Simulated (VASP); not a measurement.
# BeAu3 in VASP: a series of runs

BeAu3 is run at these levels: PBE; tasks: single point.

Program: VASP 6.6.1. These are calculated values, not measurements. Logs are shortened: lines on timing, memory, paths and dates and some standing lists are left out, and cuts for length are marked.

## 1. The cell of the first run

The structure is cubic, space group Pm-3m (No. 221). Conventional cell: a = 4.064 Å, b = 4.064 Å, c = 4.064 Å, α = 90.00°, β = 90.00°, γ = 90.00°. Within 3.8 Å of Au (site symmetry 4/mmm) lie 8 Au at 2.87 Å and 4 Be at 2.87 Å. Be (site symmetry m-3m) has 12 Au at 2.87 Å within 3.8 Å.

## 2. Single point, PBE

The input, INCAR:

```
ALGO = Normal
EDIFF = 1E-6
ENCUT = 520
GGA = PE
ISIF = 2
ISMEAR = -1
LASPH = T
LCHARG = F
LREAL = F
LWAVE = F
NBANDS = 26
NELM = 80
PREC = Accurate
SIGMA = 0.05
```

The input, KPOINTS:

```
k-points
0
Gamma
  7 7 7
```

The input, POSCAR:

```
BeAu3
1.0
    4.0644976593      0.0000000000      0.0000000000
    0.0000000000      4.0644976593      0.0000000000
    0.0000000000      0.0000000000      4.0644976593
Au Be
3 1
Direct
    0.5000000000      0.5000000000      0.0000000000
    0.5000000000      0.0000000000      0.5000000000
    0.0000000000      0.5000000000      0.5000000000
    0.0000000000      0.0000000000      0.0000000000
```

Potentials or basis: VASP PAW PBE potentials, release 64 (Au, Be).

Command:

```bash
> cat potpaw_PBE.64/Au/POTCAR potpaw_PBE.64/Be/POTCAR > POTCAR
> mpirun -np 1 vasp_std > vasp.out
```

OUTCAR:

```text
EDIFF = 1E-6
   ENCUT = 520
   GGA = PE
   ISIF = 2
   ISMEAR = -1
   LASPH = T
   LREAL = F
   NELM = 80
   PREC = Accurate

 ion  position               nearest neighbor table
   1  0.500  0.500  0.000-   2 2.87   3 2.87   4 2.87   2 2.87   3 2.87   2 2.87   4 2.87   2 2.87
                             3 2.87   4 2.87   3 2.87   4 2.87
   2  0.500  0.000  0.500-   1 2.87   3 2.87   4 2.87   1 2.87   4 2.87   1 2.87   3 2.87   1 2.87
                             3 2.87   4 2.87   4 2.87   3 2.87
   3  0.000  0.500  0.500-   1 2.87   2 2.87   4 2.87   1 2.87   4 2.87   2 2.87   4 2.87   4 2.87
                             1 2.87   2 2.87   1 2.87   2 2.87
   4  0.000  0.000  0.000-   1 2.87   2 2.87   3 2.87   2 2.87   3 2.87   1 2.87   3 2.87   3 2.87
                             1 2.87   2 2.87   2 2.87   1 2.87

  LATTYP: Found a simple cubic cell.
 ALAT       =     4.0644976593

  Lattice vectors:

 A1 = (   4.0644976593,   0.0000000000,   0.0000000000)
 A2 = (   0.0000000000,   4.0644976593,   0.0000000000)
 A3 = (   0.0000000000,   0.0000000000,   4.0644976593)

Analysis of symmetry for initial positions (statically):
=====================================================================
 Subroutine PRICEL returns:
 Original cell was already a primitive cell.

 Routine SETGRP: Setting up the symmetry group for a
 simple cubic supercell.

 Subroutine GETGRP returns: Found 48 space group operations
 (whereof 48 operations were pure point group operations)
 out of a pool of 48 trial point group operations.

The static configuration has the point symmetry O_h .

Analysis of symmetry for dynamics (positions and initial velocities):
=====================================================================
 Subroutine PRICEL returns:
 Original cell was already a primitive cell.

 Routine SETGRP: Setting up the symmetry group for a
 simple cubic supercell.

 Subroutine GETGRP returns: Found 48 space group operations
 (whereof 48 operations were pure point group operations)
 out of a pool of 48 trial point group operations.

The dynamic configuration has the point symmetry O_h .

 Subroutine INISYM returns: Found 48 space group operations
 (whereof 48 operations are pure point group operations),
 and found     1 'primitive' translations

----------------------------------------------------------------------------------------

                                     Primitive cell

  volume of cell :      67.1461

  direct lattice vectors                    reciprocal lattice vectors
     4.064497659  0.000000000  0.000000000     0.246032864  0.000000000  0.000000000
     0.000000000  4.064497659  0.000000000     0.000000000  0.246032864  0.000000000
     0.000000000  0.000000000  4.064497659     0.000000000  0.000000000  0.246032864

  length of vectors
     4.064497659  4.064497659  4.064497659     0.246032864  0.246032864  0.246032864

  position of ions in fractional coordinates (direct lattice)
     0.500000000  0.500000000  0.000000000
     0.500000000  0.000000000  0.500000000
     0.000000000  0.500000000  0.500000000
     0.000000000  0.000000000  0.000000000

  ion indices of the primitive-cell ions
   primitive index   ion index
                 1           1
                 2           2
                 3           3
                 4           4

----------------------------------------------------------------------------------------

 KPOINTS: k-points

Automatic generation of k-mesh.
 Grid dimensions read from file:
 generate k-points for:    7    7    7

 Generating k-lattice:

  Cartesian coordinates                     Fractional coordinates (reciprocal lattice)
     0.035147552  0.000000000  0.000000000     0.142857143  0.000000000  0.000000000
     0.000000000  0.035147552  0.000000000     0.000000000  0.142857143  0.000000000
     0.000000000  0.000000000  0.035147552     0.000000000  0.000000000  0.142857143

  Length of vectors
     0.035147552  0.035147552  0.035147552

  Shift w.r.t. Gamma in fractional coordinates (k-lattice)
     0.000000000  0.000000000  0.000000000

 Subroutine IBZKPT returns following result:
 ===========================================

 Found     20 irreducible k-points:

 Following reciprocal coordinates:
            Coordinates               Weight
  0.000000  0.000000  0.000000      1.000000
  0.142857  0.000000  0.000000      6.000000
  0.285714  0.000000  0.000000      6.000000
  0.428571  0.000000  0.000000      6.000000
  0.142857  0.142857  0.000000     12.000000
  0.285714  0.142857  0.000000     24.000000
[... 12 lines left out ...]
  0.428571  0.428571  0.285714     24.000000
  0.428571  0.428571  0.428571      8.000000
   k-points           NKPTS =     20   k-points in BZ     NKDIM =     20   number of bands    NBANDS=     26
   number of dos      NEDOS =    301   number of ions     NIONS =      4
   total plane-waves  NPLWV =  27000
   dimension x,y,z NGX =    30 NGY =   30 NGZ =   30
   dimension x,y,z NGXF=    60 NGYF=   60 NGZF=   60
   ions per type =               3   1
   NGX,Y,Z   is equivalent  to a cutoff of  12.27, 12.27, 12.27 a.u.
   NGXF,Y,Z  is equivalent  to a cutoff of  24.54, 24.54, 24.54 a.u.
 SYSTEM =  unknown system
   PREC   = accura    normal or accurate (medium, high low for compatibility)
   ISTART =      0    job   : 0-new  1-cont  2-samecut
   ICHARG =      2    charge: 1-file 2-atom 10-const
   ISPIN  =      1    spin polarized calculation?
   LNONCOLLINEAR =      F non collinear calculations
   LSORBIT =      F    spin-orbit coupling
   LASPH  =      T    aspherical Exc in radial PAW
   ENCUT  =  520.0 eV  38.22 Ry    6.18 a.u.   7.56  7.56  7.56*2*pi/ulx,y,z
   NELM   =     80;   NELMIN=  2; NELMDL= -5     # of ELM steps
   EDIFF  = 0.1E-05   stopping-criterion for ELM
   LREAL  =      F    real-space projection
   EDIFFG = 0.1E-04   stopping-criterion for IOM
   NSW    =      0    number of steps for IOM
   IBRION =     -1    ionic relax: 0-MD 1-quasi-New 2-CG
   NFREE  =      0    steps in history (QN), initial steepest desc. (CG)
   ISIF   =      2    stress and relaxation
   ISYM   =      2    0-nonsym 1-usesym 2-fastsym
   POTIM  = 0.5000    time-step for ionic-motion
   TEBEG  =    0.0;   TEEND  =   0.0 temperature during run
   PSTRESS=    0.0 pullay stress
   NELECT =      35.0000    total number of electrons
   NUPDOWN=      -1.0000    fix difference up-down
   EMIN   =  10.00;   EMAX   =-10.00  energy-range for DOS
   EFERMI =   0.00;   METHOD = LEGACY
   ISMEAR =    -1;   SIGMA  =   0.05  broadening in eV -4-tet -1-fermi 0-gaus
   EFERMI_NEDOS =   21; number of points for ismear=-14 and -15
   IALGO  =     38    algorithm
   IMIX   =      4    mixing-type and parameters
     AMIX     =   0.40;   BMIX     =  1.00
     AMIX_MAG =   1.60;   BMIX_MAG =  1.00
  volume/ion in A,a.u.               =      16.79       113.28
  Fermi-wavevector in a.u.,A,eV,Ry     =   1.317520  2.489752 23.617804  1.735860
  Thomas-Fermi vector in A             =   2.447555
   LORBIT       =      0    0 simple, 1 ext, 2 COOP (PROOUT), +10 PAW based schemes
   GGA     = PE    functional components
   LHFCALC =     F    Hartree Fock is set to
   AEXX    =    0.0000 exact exchange contribution
   IVDW    =     0    specifies the selected vdW correction
   LEPSILON=     F    determine dielectric tensor
   LRPA    =     F    only Hartree local field effects (RPA)
 non-spin polarized calculation
  energy-cutoff  :      520.00
  volume of cell :       67.15
 maximum number of plane-waves:      1839
 NGX is ok and might be reduce to    30
   NGX = 15   NGY = 15   NGZ = 15

 number of electron      34.9999991 magnetization

 Free energy of the ion-electron system (eV)
  ---------------------------------------------------
  ext. energy  EPLUGINS =         0.00000000
  ---------------------------------------------------
  free energy    TOTEN  =       -13.07287364 eV

  energy without entropy =      -13.05842713  energy(sigma->0) =      -13.06565039

 E-fermi :   7.9453     XC(G=0): -11.7383

 val. band max:        7.9045962038   @ k =   0.0000   0.0000   0.0000
 cond. band min:       7.9487806075   @ k =   0.2857   0.2857   0.2857
 fundamental gap:      0.0441844037
 Fermi energy:         7.9452960070

 k-point     1 :       0.0000    0.0000    0.0000
  band No.  band energies     occupation
      1      -1.6095      2.00000
      2       0.7742      2.00000
      3       1.6473      2.00000
      4       1.6473      2.00000
      5       1.6473      2.00000
      6       1.8928      2.00000
[... 18 lines left out ...]
     25      14.9989      0.00000
     26      18.6837      0.00000

 k-point     2 :       0.1429    0.0000    0.0000
  band No.  band energies     occupation
      1      -1.3906      2.00000
      2       0.9030      2.00000
      3       1.6936      2.00000
      4       1.7509      2.00000
      5       1.7509      2.00000
      6       1.8763      2.00000
[... 18 lines left out ...]
     25      15.7404      0.00000
     26      17.5970      0.00000

 k-point     3 :       0.2857    0.0000    0.0000
  band No.  band energies     occupation
      1      -0.7684      2.00000
      2       1.2325      2.00000
      3       1.7880      2.00000
      4       1.8077      2.00000
      5       2.0448      2.00000
      6       2.0448      2.00000
[... 18 lines left out ...]
     25      16.0433      0.00000
     26      17.7421      0.00000

 k-point     4 :       0.4286    0.0000    0.0000
  band No.  band energies     occupation
      1       0.0720      2.00000
      2       1.3471      2.00000
      3       1.6928      2.00000
      4       1.9127      2.00000
      5       2.4299      2.00000
      6       2.4299      2.00000
[... 18 lines left out ...]
     25      15.0921      0.00000
     26      19.8808      0.00000
[... 380 lines left out ...]
      1       0.8959      2.00000
      2       1.3733      2.00000
      3       1.6025      2.00000
      4       2.0343      2.00000
      5       2.6667      2.00000
      6       2.9933      2.00000
[... 18 lines left out ...]
     25      17.3992      0.00000
     26      18.1243      0.00000

 k-point    19 :       0.4286    0.4286    0.2857
  band No.  band energies     occupation
      1       1.1148      2.00000
      2       1.1979      2.00000
      3       1.4390      2.00000
      4       1.6535      2.00000
      5       2.9361      2.00000
      6       2.9617      2.00000
[... 18 lines left out ...]
     25      18.3992      0.00000
     26      18.4396      0.00000

 k-point    20 :       0.4286    0.4286    0.4286
  band No.  band energies     occupation
      1       0.9549      2.00000
      2       1.1182      2.00000
      3       1.3045      2.00000
      4       1.3045      2.00000
      5       3.0011      2.00000
      6       3.0011      2.00000
[... 18 lines left out ...]
     25      18.6273      0.00000
     26      18.6273      0.00000

------------------------ aborting loop because EDIFF is reached ----------------------------------------

  FORCE on cell =-STRESS in cart. coord.  units (eV):
  Direction    XX          YY          ZZ          XY          YZ          ZX
  --------------------------------------------------------------------------------------
  -------------------------------------------------------------------------------------
  Total       -2.6607402     -2.6607402     -2.6607402      0.0000000      0.0000000     -0.0000000
  in kB      -63.4881123    -63.4881123    -63.4881123      0.0000000      0.0000000     -0.0000000
  external PRESSURE =     -63.4881123 kB  Pullay stress =       0.0000000 kB

 VOLUME and BASIS-vectors are now :
 -----------------------------------------------------------------------------
  energy-cutoff  :      520.00
  volume of cell :       67.15
      direct lattice vectors                 reciprocal lattice vectors
     4.064497659  0.000000000  0.000000000     0.246032864  0.000000000  0.000000000
     0.000000000  4.064497659  0.000000000     0.000000000  0.246032864  0.000000000
     0.000000000  0.000000000  4.064497659     0.000000000  0.000000000  0.246032864

 POSITION                                       TOTAL-FORCE (eV/Angst)
 -----------------------------------------------------------------------------------
      2.03225      2.03225      0.00000         0.000000      0.000000      0.000000
      2.03225      0.00000      2.03225         0.000000      0.000000      0.000000
      0.00000      2.03225      2.03225         0.000000      0.000000      0.000000
      0.00000      0.00000      0.00000         0.000000      0.000000      0.000000
 -----------------------------------------------------------------------------------
    total drift:                                0.000000      0.000000     -0.000000

  FREE ENERGIE OF THE ION-ELECTRON SYSTEM (eV)
  ---------------------------------------------------
  free  energy   TOTEN  =       -13.0728736360 eV

  energy  without entropy=      -13.0584271342  energy(sigma->0) =      -13.06565039
```

Run time: 46 s. Hardware: 1 thread of Intel Xeon 8259CL, shared host; peak memory 0.18 GiB.

Results:

```yaml
Free_energy: -13.0729 eV
Pressure: -6.3 GPa
Band_gap_on_the_k_mesh: zero (an odd number of electrons rules out a gap without spin polarisation)
```

Caveat: the cell stands under tension; spin-orbit coupling is left out, which moves the levels of the heavy elements.

## 3. Single point, PBE

This run uses another cell than the first one, of 17.11 Å³/atom.

The input, INCAR:

```
PREC     = Accurate       # precision mode
ENCUT    = 520            # plane-wave cutoff, eV
EDIFF    = 1E-7           # SCF threshold, eV
ISMEAR   = -1             # smearing method
SIGMA    = 0.05           # smearing width, eV
LREAL    = F              # projectors in reciprocal space
LASPH    = T              # aspherical terms in the spheres
NELM     = 80             # most SCF steps
ALGO     = Normal         # electronic algorithm
ISIF     = 2              # what is computed and relaxed
LWAVE    = F              # write WAVECAR
LCHARG   = T              # write CHGCAR
GGA      = PE             # functional
LELF     = T              # ELF
LVHAR    = T            
NBANDS   = 26             # bands
```

The input, KPOINTS:

```
regular mesh
0
Gamma
  7 7 7
```

The input, POSCAR:

```
BeAu3
1.0
    4.0903868774      0.0000000000      0.0000000000
    0.0000000000      4.0903868774      0.0000000000
    0.0000000000      0.0000000000      4.0903868774
Au Be
3 1
Direct
    0.5000000000      0.5000000000      0.0000000000
    0.5000000000      0.0000000000      0.5000000000
    0.0000000000      0.5000000000      0.5000000000
    0.0000000000      0.0000000000      0.0000000000
```

Potentials or basis: VASP PAW PBE potentials, release 64 (Au, Be).

Command:

```bash
> cat potpaw_PBE.64/Au/POTCAR potpaw_PBE.64/Be/POTCAR > POTCAR
> mpirun -np 1 vasp_std > vasp.out
```

Run time: 52 s. Hardware: 1 thread of Intel Xeon 8259CL, shared host; peak memory 0.18 GiB.

Results (log left out):

```yaml
Free_energy: -13.0146 eV
Pressure: -8.3 GPa
Band_gap_on_the_k_mesh: zero (an odd number of electrons rules out a gap without spin polarisation)
```

Levels at points of the mesh, in eV from the Fermi level:
```
           k point  band 13  band 14  band 15  band 16  band 17  band 18  band 19  band 20  band 21  band 22
(0.00, 0.00, 0.00)    -2.18    -1.82    -1.82    -1.82     0.02     0.02     0.02     4.35     4.69     4.69
```

Caveat: the cell stands under tension; spin-orbit coupling is left out, which moves the levels of the heavy elements.

## 4. Single point, PBE (atoms moved at random)

The input, INCAR:

```
SYSTEM = BeAu3
PREC = Accurate
ENCUT = 520
EDIFF = 1E-7
ISMEAR = -1
SIGMA = 0.05
LREAL = .FALSE.
LASPH = .TRUE.
NELM = 60
ALGO = Fast
ISIF = 2
LWAVE = .FALSE.
LCHARG = .FALSE.
GGA = PE
NBANDS = 26
```

The input, KPOINTS:

```
Automatic mesh
0
G
  7 7 7
  0 0 0
```

The input, POSCAR:

```
BeAu3
1.0
    4.0117060000      0.0000000000      0.0000000000
    0.0000000000      4.0117060000      0.0000000000
    0.0000000000      0.0000000000      4.0117060000
Au Be
3 1
Direct
    0.4999200000      0.4932600000      0.0030980000
    0.5051190000      0.0036970000      0.5073720000
   -0.0076650000      0.4996560000      0.5079620000
    0.0030120000      0.0013300000      0.0048530000
```

Command:

```bash
> cat potpaw_PBE.64/Au/POTCAR potpaw_PBE.64/Be/POTCAR > POTCAR
> mpirun -np 1 vasp_std > vasp.out
```

Wall time 7.2 min (1 thread of Intel Xeon 8259CL, shared host); peak memory 0.35 GiB.

Results (log left out):

* Free energy: -13.1199 eV
* Pressure: -1.4 GPa
* Largest force: 0.501 eV/Å
* Band gap on the k mesh: zero (an odd number of electrons rules out a gap without spin polarisation)

Forces on the atoms (eV/Å):
```
Au  -0.218  0.192  0.213
Au  -0.258 -0.337 -0.104
Au   0.468  0.144 -0.108
Be   0.008  0.001  0.000
```

Stress tensor (GPa, compression positive):
```
-1.40  0.07 -0.05
 0.07 -1.31  0.05
-0.05  0.05 -1.36
```

Levels at points of the mesh, in eV from the Fermi level:
| k point | band 13 | band 14 | band 15 | band 16 | band 17 | band 18 | band 19 | band 20 | band 21 | band 22 |
| --- | --- | --- | --- | --- | --- | --- | --- | --- | --- | --- |
| (0.00, 0.00, 0.00) | -2.23 | -1.84 | -1.84 | -1.84 | -0.18 | -0.17 | -0.17 | 4.72 | 5.07 | 5.07 |

Caveat: the cell differs from its parent crystal (atoms moved at random); spin-orbit coupling is left out, which moves the levels of the heavy elements.

## 5. Overview

| cell | gap on the mesh (eV) | pressure (GPa) |
| --- | --- | --- |
| a = 4.064 Å, 4 atoms, atomic positions A | none | -6.3 |
| a = 4.090 Å, 4 atoms, atomic positions A | none | -8.3 |
| a = 4.012 Å, 4 atoms, atomic positions B | none | -1.4 |

Alike in all rows: task single point; level PBE; potentials or basis VASP PAW PBE potentials, release 64 (Au, Be); no spin polarisation; k mesh 7 × 7 × 7; cutoff (eV) 520; smearing fermi-dirac 0.05 eV.

Caveats: spin-orbit coupling is left out, which moves the levels of the heavy elements; the cell stands under tension (at least some runs).

Absolute energies hang on the potentials; compare differences alone.
